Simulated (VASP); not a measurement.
ZrB: relaxation of cell and atoms with revPBE+D3(BJ)

ZrB:

```
Zr B
1.0
     0.00000    2.45632    2.45632
     2.45632    0.00000    2.45632
     2.45632    2.45632    0.00000
Zr B
1 1
Direct
  0.50000 0.50000 0.50000
  0.00000 0.00000 0.00000
```

```yaml
Program: VASP 6.6.1
Task: relaxation of cell and atoms
Functional: revPBE
Dispersion: D3(BJ)
Potentials_or_basis: VASP PAW PBE potentials, release 64 (Zr_sv, B)
Cutoff: 500 eV
k_mesh: 8 × 8 × 8
Occupations: fermi-dirac, width 0.1 eV
Spin: no spin polarisation
Dipole_correction: no
Further_INCAR_settings: ALGO = Normal; EDIFF = 1e-07; IBRION = 2; EDIFFG = -0.01; NSW = 50; ISIF = 3
```

```yaml
Relaxed_volume: 14.20 Å³/atom
Relaxed_cell: a = 3.425 Å, b = 3.425 Å, c = 3.425 Å, α = 60.00°, β = 60.00°, γ = 60.00°
Space_group_after_relaxing_to_0.1_Å: Fm-3m (No. 225)
Energy_gained_by_relaxing: 13.5 meV/atom
Ionic_steps: 3
Pressure_after_relaxing: -0.1 GPa
Band_gap_on_the_k_mesh: zero (an odd number of electrons rules out a gap without spin polarisation)
Dispersion_energy_per_atom: -0.736 eV
```

Step by step:
| step | energy change (eV) | largest force (eV/Å) | pressure (GPa) | volume (Å³) |
| --- | --- | --- | --- | --- |
| 1 | 0.0000 | 0.0000 | -6.68 | 29.64 |
| 2 | 0.0084 | 0.0000 | 8.89 | 27.07 |
| 3 | -0.0269 | 0.0000 | -0.06 | 28.41 |

Final structure:
```
CELL_PARAMETERS angstrom
0.00000 2.42171 2.42171
2.42171 0.00000 2.42171
2.42171 2.42171 0.00000
ATOMIC_POSITIONS crystal
Zr 0.50000 0.50000 0.50000
B 0.00000 0.00000 0.00000
```

Levels at points of the mesh, in eV from the Fermi level:
```tsv
k point	band 4	band 5	band 6	band 7	band 8	band 9	band 10	band 11
(0.00, 0.00, 0.00)	-25.18	-8.17	1.77	1.77	1.77	3.23	3.23	3.50
(0.50, 0.00, 0.00)	-25.24	-4.15	-3.92	-1.24	-1.24	5.01	5.01	6.36
(0.50, 0.50, 0.00)	-25.39	-6.25	-0.87	-0.74	2.12	2.12	4.72	5.97
```

Run time: 30 s on 1 thread of Intel Xeon 8481C, on a shared host, peak memory 0.18 GiB.

Caveat: the PAW data sets were made with another functional, which shifts forces and pressure a little; an odd number of electrons without spin polarisation forces a metal; a magnetic or distorted state may lie lower.
